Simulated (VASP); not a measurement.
# Mg12CO12F4 in VASP: single point with PBE

Aim: the single point of Mg12CO12F4 with PBE.

All numbers are computed with VASP 6.6.1; they aren't measurements. Logs are shortened: lines on timing, memory, paths and dates and some standing lists are left out, and cuts for length are marked.

### 1 The cell of the first run

The cell holds a slab with vacuum, 29 atoms: a = 5.606 Å, b = 5.606 Å, c = 16.722 Å, α = 90.00°, β = 90.00°, γ = 60.00°.

### 2 Single point, PBE

The input, INCAR:

```
  ALGO = Normal
  EDIFF = 1E-6
  ENCUT = 620
  GGA = PE
  GGA_COMPAT = False
  ISIF = 2
  ISMEAR = 0
  LASPH = True
  LCHARG = False
  LREAL = Auto
  LWAVE = False
  NBANDS = 132
  NELM = 120
  NELMDL = -8
  PREC = Accurate
  SIGMA = 0.05
```

The input, KPOINTS:

```
k-points
0
Gamma
  2 2 1
```

The input, POSCAR:

```
Mg12CO12F4
1.0
    5.6059430000      0.0000000000      0.0000000000
    2.8029710000      4.8548890000      0.0000000000
    0.0000000000      0.0000000000     16.7215410000
Mg O C F
12 12 1 4
Direct
    0.0000000000      0.0000000000      0.0598031007
    0.0000001407      0.4999998970      0.0598031007
    0.4999999108      0.0000000000      0.0598031007
    0.5000000515      0.4999998970      0.0598031007
    0.6671029633      0.6661002960      0.2116246344
    0.6674451997      0.1673057819      0.2102449170
    0.1661424344      0.6659968951      0.2111393920
    0.1662651465      0.1669364634      0.2116340832
    0.3440763143      0.3227849288      0.3623613398
    0.3333248405      0.8329197640      0.3613858914
    0.8395215019      0.3391912771      0.3643942864
    0.8231226732      0.8437519375      0.3623516517
    0.3333333459      0.8333333677      0.1282362672
    0.3333333082      0.3333332647      0.1282362672
    0.8333332567      0.8333333677      0.1282362672
    0.8333333974      0.3333332647      0.1282362672
    0.0008362007      0.5006392525      0.2781543280
   -0.0024276268     -0.0011580079      0.2811039365
    0.4990383416      0.4973763561      0.2811039365
    0.5025221421      0.0022888268      0.2782657412
    0.6773732913      0.1769846849      0.4384425455
    0.6614950165      0.6800229624      0.4237771507
    0.1803636462      0.1610743315      0.4237666253
    0.1609333621      0.6605772037      0.4239754578
    0.6896192516      0.1890593173      0.5211321134
    0.1087247375      0.6075065774      0.5022580754
    0.5639338032      0.0640560474      0.5555130356
    0.9494897788      0.0684450252      0.5487161739
    0.5697978606      0.4488782339      0.5487322012
```

Potentials or basis: VASP PAW PBE potentials, release 64 (Mg_sv, O, C, F).

Started as:

```console
$ cat potpaw_PBE.64/Mg_sv/POTCAR potpaw_PBE.64/O/POTCAR potpaw_PBE.64/C/POTCAR potpaw_PBE.64/F/POTCAR > POTCAR
$ mpirun -np 1 vasp_std > vasp.out
```

OUTCAR:

```text
EDIFF = 1E-6
   ENCUT = 620
   GGA = PE
   ISIF = 2
   ISMEAR = 0
   LASPH = True
   LREAL = Auto
   NELM = 120
   NELMDL = -8
   PREC = Accurate

 ion  position               nearest neighbor table
   1  0.000  0.000  0.060-  16 1.98  15 1.98  13 1.98
   2  0.000  0.500  0.060-  14 1.98  16 1.98  15 1.98
   3  0.500  0.000  0.060-  13 1.98  14 1.98  15 1.98
   4  0.500  0.500  0.060-  14 1.98  16 1.98  13 1.98
   5  0.667  0.666  0.212-  17 1.97  20 1.98  19 2.01
   6  0.667  0.167  0.210-  20 1.96  19 1.99  18 1.99  16 2.12  15 2.12  14 2.12
   7  0.166  0.666  0.211-  17 1.96  18 2.00  19 2.00
   8  0.166  0.167  0.212-  17 1.97  20 1.98  18 2.01
   9  0.344  0.323  0.362-  23 1.88  24 1.94  21 2.06  20 2.10  19 2.10
  10  0.333  0.833  0.361-  23 1.91  22 1.91  24 1.97  19 2.11  18 2.11
  11  0.840  0.339  0.364-  23 1.93  22 1.93  21 2.00
  12  0.823  0.844  0.362-  22 1.88  24 1.94  21 2.06  20 2.10  18 2.10
  13  0.333  0.833  0.128-   3 1.98   1 1.98   4 1.98
  14  0.333  0.333  0.128-   2 1.98   3 1.98   4 1.98   6 2.12
  15  0.833  0.833  0.128-   1 1.98   3 1.98   2 1.98   6 2.12
  16  0.833  0.333  0.128-   1 1.98   2 1.98   4 1.98   6 2.12
  17  0.001  0.501  0.278-   7 1.96   8 1.97   5 1.97
  18  0.998  0.999  0.281-   6 1.99   7 2.00   8 2.01  12 2.10  10 2.11
  19  0.499  0.497  0.281-   6 1.99   7 2.00   5 2.01   9 2.10  10 2.11
  20  0.503  0.002  0.278-   6 1.96   5 1.98   8 1.98   9 2.10  12 2.10
  21  0.677  0.177  0.438-  25 1.39  11 2.00  12 2.06   9 2.06
  22  0.661  0.680  0.424-  12 1.88  10 1.91  11 1.93
  23  0.180  0.161  0.424-   9 1.88  10 1.91  11 1.93
  24  0.161  0.661  0.424-  26 1.41   9 1.94  12 1.94  10 1.97
  25  0.690  0.189  0.521-  28 1.34  29 1.34  27 1.35  21 1.39
  26  0.109  0.608  0.502-  24 1.41
  27  0.564  0.064  0.556-  25 1.35
  28  0.949  0.068  0.549-  25 1.34
  29  0.570  0.449  0.549-  25 1.34

  LATTYP: Found a hexagonal cell.
 ALAT       =     5.6059427066
 C/A-ratio  =     2.9828240985

  Lattice vectors:

 A1 = (  -2.8029710000,  -4.8548890000,   0.0000000000)
 A2 = (   5.6059430000,   0.0000000000,   0.0000000000)
 A3 = (   0.0000000000,   0.0000000000,  16.7215410000)

Analysis of symmetry for initial positions (statically):
=====================================================================
 Subroutine PRICEL returns:
 Original cell was already a primitive cell.

 Routine SETGRP: Setting up the symmetry group for a
 hexagonal supercell.

 Subroutine GETGRP returns: Found  1 space group operations
 (whereof  1 operations were pure point group operations)
 out of a pool of 24 trial point group operations.

[... 154 lines left out ...]
   ISYM   =      2    0-nonsym 1-usesym 2-fastsym
   POTIM  = 0.5000    time-step for ionic-motion
   TEBEG  =    0.0;   TEEND  =   0.0 temperature during run
   PSTRESS=    0.0 pullay stress
   NELECT =     224.0000    total number of electrons
   NUPDOWN=      -1.0000    fix difference up-down
   EMIN   =  10.00;   EMAX   =-10.00  energy-range for DOS
   EFERMI =   0.00;   METHOD = LEGACY
   ISMEAR =     0;   SIGMA  =   0.05  broadening in eV -4-tet -1-fermi 0-gaus
   EFERMI_NEDOS =   21; number of points for ismear=-14 and -15
   IALGO  =     38    algorithm
   IMIX   =      4    mixing-type and parameters
     AMIX     =   0.40;   BMIX     =  1.00
     AMIX_MAG =   1.60;   BMIX_MAG =  1.00
  volume/ion in A,a.u.               =      15.69       105.90
  Fermi-wavevector in a.u.,A,eV,Ry     =   1.292576  2.442614 22.731970  1.670753
  Thomas-Fermi vector in A             =   2.424275
   LORBIT       =      0    0 simple, 1 ext, 2 COOP (PROOUT), +10 PAW based schemes
   GGA     = PE    functional components
   LHFCALC =     F    Hartree Fock is set to
   AEXX    =    0.0000 exact exchange contribution
   IVDW    =     0    specifies the selected vdW correction
   LEPSILON=     F    determine dielectric tensor
   LRPA    =     F    only Hartree local field effects (RPA)
 non-spin polarized calculation
 Gauss-broadening in eV      SIGMA  =   0.05
  energy-cutoff  :      620.00
  volume of cell :      455.10
 maximum number of plane-waves:     15967
 NGX is ok and might be reduce to    48
   NGX = 23   NGY = 23   NGZ = 67

 number of electron     224.0000078 magnetization

 Free energy of the ion-electron system (eV)
  ---------------------------------------------------
  ext. energy  EPLUGINS =         0.00000000
  ---------------------------------------------------
  free energy    TOTEN  =      -145.84290639 eV

  energy without entropy =     -145.82124732  energy(sigma->0) =     -145.83207686

 E-fermi :  -0.6600     XC(G=0):  -7.5144

 val. band max:       -0.7055376414   @ k =   0.5000   0.5000   0.0000
 cond. band min:      -0.6527700860   @ k =   0.0000   0.0000   0.0000
 fundamental gap:      0.0527675553
 Fermi energy:        -0.6599686625

 k-point     1 :       0.0000    0.0000    0.0000
  band No.  band energies     occupation
      1     -75.6340      2.00000
      2     -75.6227      2.00000
      3     -75.6176      2.00000
      4     -75.6155      2.00000
      5     -74.5469      2.00000
      6     -74.5343      2.00000
[... 497 lines left out ...]
    123       7.2172      0.00000
    124       7.2742      0.00000
 [bands above 124 left out]

------------------------ aborting loop because EDIFF is reached ----------------------------------------

  FORCE on cell =-STRESS in cart. coord.  units (eV):
  Direction    XX          YY          ZZ          XY          YZ          ZX
  --------------------------------------------------------------------------------------
  -------------------------------------------------------------------------------------
  Total       52.5346309     50.5396637      2.5802055      1.7403068     -0.0527536     -0.1466252
  in kB      184.9490000    177.9256862      9.0836542      6.1267778     -0.1857200     -0.5161964
  external PRESSURE =     123.9861135 kB  Pullay stress =       0.0000000 kB

 VOLUME and BASIS-vectors are now :
 -----------------------------------------------------------------------------
  energy-cutoff  :      620.00
  volume of cell :      455.10
      direct lattice vectors                 reciprocal lattice vectors
     5.605943000  0.000000000  0.000000000     0.178382121 -0.102988948  0.000000000
     2.802971000  4.854889000  0.000000000     0.000000000  0.205977933  0.000000000
     0.000000000  0.000000000 16.721541000     0.000000000  0.000000000  0.059803101

 POSITION                                       TOTAL-FORCE (eV/Angst)
 -----------------------------------------------------------------------------------
      0.00000      0.00000      1.00000         0.017438     -0.009892     -0.691061
      1.40149      2.42744      1.00000        -0.001985     -0.001397     -0.645607
      2.80297      0.00000      1.00000        -0.015292     -0.008802     -0.652409
      4.20446      2.42744      1.00000         0.000077      0.019847     -0.691374
      5.60680      3.23384      3.53869        -0.008096      0.000751     -0.029984
      4.21061      0.81225      3.51562         0.002355      0.001295     -0.024873
[... 21 lines left out ...]
      5.51463      0.33229      9.17538         0.323547     -0.170479      0.133603
      4.45245      2.17925      9.17565         0.014154      0.365835      0.133682
 -----------------------------------------------------------------------------------
    total drift:                               -0.001446     -0.000580      0.003156

  FREE ENERGIE OF THE ION-ELECTRON SYSTEM (eV)
  ---------------------------------------------------
  free  energy   TOTEN  =      -145.8429063942 eV

  energy  without entropy=     -145.8212473167  energy(sigma->0) =     -145.83207686
```

It took 31 min on 1 thread of AMD EPYC 7R13 (Zen 3), shared host; peak memory 0.76 GiB.

What came out:

```
Free energy            : -145.8429 eV
Largest force          : 0.798 eV/Å
Band gap on the k mesh : zero (bands 112 and 113 overlap by 0.21 eV)
```

Forces in eV/Å, atoms in the order of the input:
```
Mg   0.017 -0.010 -0.691
Mg  -0.002 -0.001 -0.646
Mg  -0.015 -0.009 -0.652
Mg   0.000  0.020 -0.691
Mg  -0.008  0.001 -0.030
Mg   0.002  0.001 -0.025
Mg   0.008  0.005 -0.034
Mg  -0.003 -0.007 -0.031
Mg   0.029  0.001 -0.020
Mg  -0.024 -0.013 -0.020
Mg  -0.021 -0.013 -0.030
Mg   0.017  0.025 -0.019
O   -0.028 -0.017  0.797
O    0.036  0.012  0.538
O    0.030  0.023  0.538
O   -0.037 -0.023  0.709
O    0.002  0.001  0.041
O   -0.001  0.002  0.023
O    0.002 -0.002  0.023
O   -0.002 -0.001  0.028
O   -0.013 -0.008 -0.089
O    0.003 -0.004  0.050
O   -0.002  0.007  0.051
O    0.109  0.064 -0.285
C   -0.031 -0.017 -0.301
F   -0.106 -0.061  0.332
F   -0.298 -0.172  0.168
F    0.324 -0.170  0.134
F    0.014  0.366  0.134
```

Caveat: the k points lie up to 0.65 Å⁻¹ apart; there is no dipole correction, which matters where the two faces differ.

The gap in the log of VASP goes by the Fermi energy; the results here count the filled bands.